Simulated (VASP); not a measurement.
# AgI in VASP: notebook

The runs below take AgI through single point, with PBE.

Program: VASP 6.6.1. These are calculated values, not measurements. Logs are shortened: lines on timing, memory, paths and dates and some standing lists are left out, and cuts for length are marked.

## (1) The cell of the first run

The cell holds a sheet with vacuum, 4 atoms: a = 4.533 Å, b = 4.533 Å, c = 31.141 Å, α = 90.00°, β = 90.00°, γ = 90.00°.

The cell was built from a structure type or drawn by symmetry, and may not be a known phase.

## (2) Single point, PBE

INCAR reads:

```
SYSTEM = AgI
ALGO = Fast
DIPOL = 0.5 0.5 0.289
EDIFF = 1E-6
ENCUT = 520
GGA = PE
IDIPOL = 3
ISIF = 2
ISMEAR = 0
LASPH = .TRUE.
LCHARG = .TRUE.
LDIPOL = .TRUE.
LELF = .TRUE.
LREAL = .FALSE.
LVACPOTAV = .TRUE.
LVHAR = .TRUE.
LWAVE = .FALSE.
NBANDS = 26
NELM = 100
PREC = Accurate
SIGMA = 0.02
```

KPOINTS reads:

```
k-points
0
G
  6 6 1
  0 0 0
```

POSCAR reads:

```
AgI
1.0
    4.5329364268      0.0000000000      0.0000000000
    0.0000000000      4.5329364268      0.0000000000
    0.0000000000      0.0000000000     31.1409957915
Ag I
2 2
Direct
    0.5000000000      0.5000000000      0.2890080991
    0.0000000000      0.0000000000      0.2890080991
    0.0000000000      0.5000000000      0.3479147871
    0.5000000000      0.0000000000      0.2301014112
```

Potentials or basis: VASP PAW PBE potentials, release 64 (Ag, I).

Run with:

```
cat potpaw_PBE.64/Ag/POTCAR potpaw_PBE.64/I/POTCAR > POTCAR
mpirun -np 1 vasp_std > vasp.out
```

OUTCAR:

```text
SYSTEM = AgI
   EDIFF = 1E-6
   ENCUT = 520
   GGA = PE
   ISIF = 2
   ISMEAR = 0
   LASPH = .TRUE.
   LREAL = .FALSE.
   NELM = 100
   PREC = Accurate

 ion  position               nearest neighbor table
   1  0.500  0.500  0.289-   4 2.92   4 2.92   3 2.92   3 2.92   2 3.21   2 3.21   2 3.21   2 3.21

   2  0.000  0.000  0.289-   4 2.92   4 2.92   3 2.92   3 2.92   1 3.21   1 3.21   1 3.21   1 3.21

   3  0.000  0.500  0.348-   1 2.92   2 2.92   2 2.92   1 2.92
   4  0.500  0.000  0.230-   1 2.92   2 2.92   1 2.92   2 2.92

  LATTYP: Found a simple tetragonal cell.
 ALAT       =     4.5329364268
 C/A-ratio  =     6.8699387901

  Lattice vectors:

 A1 = (   4.5329364268,   0.0000000000,   0.0000000000)
 A2 = (   0.0000000000,   4.5329364268,   0.0000000000)
 A3 = (   0.0000000000,   0.0000000000,  31.1409957915)

Analysis of symmetry for initial positions (statically):
=====================================================================
 Subroutine PRICEL returns:
 Original cell was already a primitive cell.

 Routine SETGRP: Setting up the symmetry group for a
 simple tetragonal supercell.

 Subroutine GETGRP returns: Found 16 space group operations
 (whereof  4 operations were pure point group operations)
 out of a pool of 16 trial point group operations.

The static configuration has the point symmetry C_2v.
 The point group associated with its full space group is D_4h.

Analysis of symmetry for dynamics (positions and initial velocities):
=====================================================================
 Subroutine PRICEL returns:
 Original cell was already a primitive cell.

 Routine SETGRP: Setting up the symmetry group for a
 simple tetragonal supercell.

 Subroutine GETGRP returns: Found 16 space group operations
 (whereof  4 operations were pure point group operations)
 out of a pool of 16 trial point group operations.

The dynamic configuration has the point symmetry C_2v.
 The point group associated with its full space group is D_4h.

 Subroutine INISYM returns: Found 16 space group operations
 (whereof  4 operations are pure point group operations),
 and found     1 'primitive' translations

----------------------------------------------------------------------------------------

                                     Primitive cell

  volume of cell :     639.8700

  direct lattice vectors                    reciprocal lattice vectors
     4.532936427  0.000000000  0.000000000     0.220607550  0.000000000  0.000000000
     0.000000000  4.532936427  0.000000000     0.000000000  0.220607550  0.000000000
     0.000000000  0.000000000 31.140995791     0.000000000  0.000000000  0.032112011

  length of vectors
     4.532936427  4.532936427 31.140995791     0.220607550  0.220607550  0.032112011

  position of ions in fractional coordinates (direct lattice)
     0.500000000  0.500000000  0.289008099
     0.000000000  0.000000000  0.289008099
     0.000000000  0.500000000  0.347914787
     0.500000000  0.000000000  0.230101411

  ion indices of the primitive-cell ions
   primitive index   ion index
                 1           1
                 2           2
                 3           3
                 4           4

----------------------------------------------------------------------------------------

 KPOINTS: k-points

Automatic generation of k-mesh.
 Grid dimensions read from file:
 generate k-points for:    6    6    1

 Generating k-lattice:

  Cartesian coordinates                     Fractional coordinates (reciprocal lattice)
     0.036767925  0.000000000  0.000000000     0.166666667  0.000000000  0.000000000
     0.000000000  0.036767925  0.000000000     0.000000000  0.166666667  0.000000000
     0.000000000  0.000000000  0.032112011     0.000000000  0.000000000  1.000000000

  Length of vectors
     0.036767925  0.036767925  0.032112011

  Shift w.r.t. Gamma in fractional coordinates (k-lattice)
     0.000000000  0.000000000  0.000000000

 Subroutine IBZKPT returns following result:
 ===========================================

 Found     10 irreducible k-points:

 Following reciprocal coordinates:
            Coordinates               Weight
  0.000000  0.000000  0.000000      1.000000
  0.166667  0.000000  0.000000      4.000000
  0.333333  0.000000  0.000000      4.000000
  0.500000  0.000000  0.000000      2.000000
  0.166667  0.166667  0.000000      4.000000
  0.333333  0.166667  0.000000      8.000000
  0.500000  0.166667  0.000000      4.000000
  0.333333  0.333333  0.000000      4.000000
  0.500000  0.333333  0.000000      4.000000
  0.500000  0.500000  0.000000      1.000000
   k-points           NKPTS =     10   k-points in BZ     NKDIM =     10   number of bands    NBANDS=     26
   number of dos      NEDOS =    301   number of ions     NIONS =      4
   total plane-waves  NPLWV = 311040
   dimension x,y,z NGX =    36 NGY =   36 NGZ =  240
   dimension x,y,z NGXF=    72 NGYF=   72 NGZF=  480
   ions per type =               2   2
   NGX,Y,Z   is equivalent  to a cutoff of  13.20, 13.20, 12.81 a.u.
   NGXF,Y,Z  is equivalent  to a cutoff of  26.41, 26.41, 25.62 a.u.
 SYSTEM =  AgI
   PREC   = accura    normal or accurate (medium, high low for compatibility)
   ISTART =      0    job   : 0-new  1-cont  2-samecut
   ICHARG =      2    charge: 1-file 2-atom 10-const
   ISPIN  =      1    spin polarized calculation?
   LNONCOLLINEAR =      F non collinear calculations
   LSORBIT =      F    spin-orbit coupling
   LASPH  =      T    aspherical Exc in radial PAW
   ENCUT  =  520.0 eV  38.22 Ry    6.18 a.u.   8.43  8.43 57.90*2*pi/ulx,y,z
   NELM   =    100;   NELMIN=  2; NELMDL= -5     # of ELM steps
   EDIFF  = 0.1E-05   stopping-criterion for ELM
   LREAL  =      F    real-space projection
[... 7 lines left out ...]
   TEBEG  =    0.0;   TEEND  =   0.0 temperature during run
   PSTRESS=    0.0 pullay stress
   NELECT =      36.0000    total number of electrons
   NUPDOWN=      -1.0000    fix difference up-down
   EMIN   =  10.00;   EMAX   =-10.00  energy-range for DOS
   EFERMI =   0.00;   METHOD = LEGACY
   ISMEAR =     0;   SIGMA  =   0.02  broadening in eV -4-tet -1-fermi 0-gaus
   EFERMI_NEDOS =   21; number of points for ismear=-14 and -15
   IALGO  =     68    algorithm
   IMIX   =      4    mixing-type and parameters
     AMIX     =   0.40;   BMIX     =  1.00
     AMIX_MAG =   1.60;   BMIX_MAG =  1.00
  volume/ion in A,a.u.               =     159.97      1079.51
  Fermi-wavevector in a.u.,A,eV,Ry     =   0.627305  1.185434  5.354042  0.393511
  Thomas-Fermi vector in A             =   1.688858
   LORBIT       =      0    0 simple, 1 ext, 2 COOP (PROOUT), +10 PAW based schemes
   GGA     = PE    functional components
   LHFCALC =     F    Hartree Fock is set to
   AEXX    =    0.0000 exact exchange contribution
   IVDW    =     0    specifies the selected vdW correction
   LEPSILON=     F    determine dielectric tensor
   LRPA    =     F    only Hartree local field effects (RPA)
 non-spin polarized calculation
 RMM-DIIS sequential band-by-band and
 Gauss-broadening in eV      SIGMA  =   0.02
  energy-cutoff  :      520.00
  volume of cell :      639.87
 maximum number of plane-waves:     17265
 NGX is ok and might be reduce to    36
   NGX = 17   NGY = 17   NGZ =115

 dipolmoment           0.000000      0.000000     -0.000002 electrons x Angstroem

 number of electron      35.9999997 magnetization

 dipolmoment           0.000000      0.000000      0.000005 electrons x Angstroem

 Free energy of the ion-electron system (eV)
  ---------------------------------------------------
  ext. energy  EPLUGINS =         0.00000000
  ---------------------------------------------------
  free energy    TOTEN  =        -9.48509982 eV

  energy without entropy =       -9.48509982  energy(sigma->0) =       -9.48509982

 E-fermi :  -3.7898     XC(G=0):  -2.1385

 val. band max:       -3.9356961733   @ k =   0.0000   0.0000   0.0000
 cond. band min:      -1.7569593805   @ k =   0.0000   0.0000   0.0000
 fundamental gap:      2.1787367928
 Fermi energy:        -3.7897608227

 k-point     1 :       0.0000    0.0000    0.0000
  band No.  band energies     occupation
      1     -16.1043      2.00000
      2     -15.9006      2.00000
      3      -8.1744      2.00000
      4      -8.0020      2.00000
      5      -7.7785      2.00000
      6      -7.7785      2.00000
[... 18 lines left out ...]
     25       1.9299      0.00000
     26       2.1675      0.00000

 k-point     2 :       0.1667    0.0000    0.0000
  band No.  band energies     occupation
      1     -16.0643      2.00000
      2     -15.8872      2.00000
      3      -8.0445      2.00000
      4      -7.9062      2.00000
      5      -7.7803      2.00000
      6      -7.7646      2.00000
[... 18 lines left out ...]
     25       2.1590      0.00000
     26       2.1726      0.00000

 k-point     3 :       0.3333    0.0000    0.0000
  band No.  band energies     occupation
      1     -15.9726      2.00000
      2     -15.8696      2.00000
      3      -7.7370      2.00000
      4      -7.7050      2.00000
      5      -7.6717      2.00000
      6      -7.6663      2.00000
[... 18 lines left out ...]
     25       2.5782      0.00000
     26       2.6705      0.00000

 k-point     4 :       0.5000    0.0000    0.0000
  band No.  band energies     occupation
      1     -15.8931      2.00000
      2     -15.8931      2.00000
      3      -7.5642      2.00000
      4      -7.5642      2.00000
      5      -7.4703      2.00000
      6      -7.4703      2.00000
[... 18 lines left out ...]
     25       3.1753      0.00000
     26       3.2058      0.00000

 k-point     5 :       0.1667    0.1667    0.0000
  band No.  band energies     occupation
      1     -16.0264      2.00000
      2     -15.8725      2.00000
      3      -7.9824      2.00000
      4      -7.8422      2.00000
      5      -7.8111      2.00000
      6      -7.6237      2.00000
[... 18 lines left out ...]
     25       2.2833      0.00000
     26       2.7143      0.00000

 k-point     6 :       0.3333    0.1667    0.0000
  band No.  band energies     occupation
      1     -15.9403      2.00000
      2     -15.8508      2.00000
      3      -7.9276      2.00000
      4      -7.6537      2.00000
      5      -7.5831      2.00000
      6      -7.4565      2.00000
[... 18 lines left out ...]
     25       2.7209      0.00000
     26       2.9366      0.00000

 k-point     7 :       0.5000    0.1667    0.0000
  band No.  band energies     occupation
      1     -15.8679      2.00000
      2     -15.8679      2.00000
      3      -7.7379      2.00000
      4      -7.7379      2.00000
      5      -7.4631      2.00000
      6      -7.4631      2.00000
[... 18 lines left out ...]
     25       3.2008      0.00000
     26       3.2009      0.00000

 k-point     8 :       0.3333    0.3333    0.0000
  band No.  band energies     occupation
      1     -15.8692      2.00000
      2     -15.8172      2.00000
      3      -8.0269      2.00000
      4      -7.6890      2.00000
      5      -7.5281      2.00000
      6      -7.3890      2.00000
[... 18 lines left out ...]
     25       3.5221      0.00000
     26       3.5945      0.00000

 k-point     9 :       0.5000    0.3333    0.0000
  band No.  band energies     occupation
      1     -15.8164      2.00000
      2     -15.8164      2.00000
      3      -7.9433      2.00000
      4      -7.9433      2.00000
      5      -7.3757      2.00000
      6      -7.3757      2.00000
[... 18 lines left out ...]
     25       3.8288      0.00000
     26       3.8289      0.00000

 k-point    10 :       0.5000    0.5000    0.0000
  band No.  band energies     occupation
      1     -15.7900      2.00000
      2     -15.7900      2.00000
      3      -8.0231      2.00000
      4      -8.0231      2.00000
      5      -7.3224      2.00000
      6      -7.3224      2.00000
[... 18 lines left out ...]
     25       3.6344      0.00000
     26       3.6344      0.00000

------------------------ aborting loop because EDIFF is reached ----------------------------------------

  FORCE on cell =-STRESS in cart. coord.  units (eV):
  Direction    XX          YY          ZZ          XY          YZ          ZX
  --------------------------------------------------------------------------------------
  -------------------------------------------------------------------------------------
  Total       -0.0570916     -0.0570916     -0.0405345      0.0000000     -0.0000000      0.0000000
  in kB       -0.1429523     -0.1429523     -0.1014947      0.0000000     -0.0000000      0.0000000
  external PRESSURE =      -0.1291331 kB  Pullay stress =       0.0000000 kB

 VOLUME and BASIS-vectors are now :
 -----------------------------------------------------------------------------
  energy-cutoff  :      520.00
  volume of cell :      639.87
      direct lattice vectors                 reciprocal lattice vectors
     4.532936427  0.000000000  0.000000000     0.220607550  0.000000000  0.000000000
     0.000000000  4.532936427  0.000000000     0.000000000  0.220607550  0.000000000
     0.000000000  0.000000000 31.140995791     0.000000000  0.000000000  0.032112011

 POSITION                                       TOTAL-FORCE (eV/Angst)
 -----------------------------------------------------------------------------------
      2.26647      2.26647      9.00000        -0.000000      0.000000      0.000000
      0.00000      0.00000      9.00000         0.000000      0.000000      0.000000
      0.00000      2.26647     10.83441        -0.000000     -0.000000     -0.005794
      2.26647      0.00000      7.16559        -0.000000     -0.000000      0.005794
 -----------------------------------------------------------------------------------
    total drift:                                0.000000      0.000000      0.000062

  FREE ENERGIE OF THE ION-ELECTRON SYSTEM (eV)
  ---------------------------------------------------
  free  energy   TOTEN  =        -9.4850998199 eV

  energy  without entropy=       -9.4850998199  energy(sigma->0) =       -9.48509982

 vacuum level on the upper side and lower side of the slab         1.816         1.816
```

Run time: 3.4 min. Hardware: 1 thread of Intel Xeon Platinum 8488C (Sapphire Rapids), shared host; peak memory 0.66 GiB.

What came out:

* Free energy: -9.4851 eV
* Largest force: 0.006 eV/Å
* Band gap on the k mesh: 2.18 eV

Forces in eV/Å, atoms in the order of the input:
```
Ag   0.000  0.000  0.000
Ag   0.000  0.000  0.000
I    0.000  0.000 -0.006
I    0.000  0.000  0.006
```

Caveat: spin-orbit coupling is left out, which moves the levels of the heavy elements.

(Part 1 of 2 ends here.)
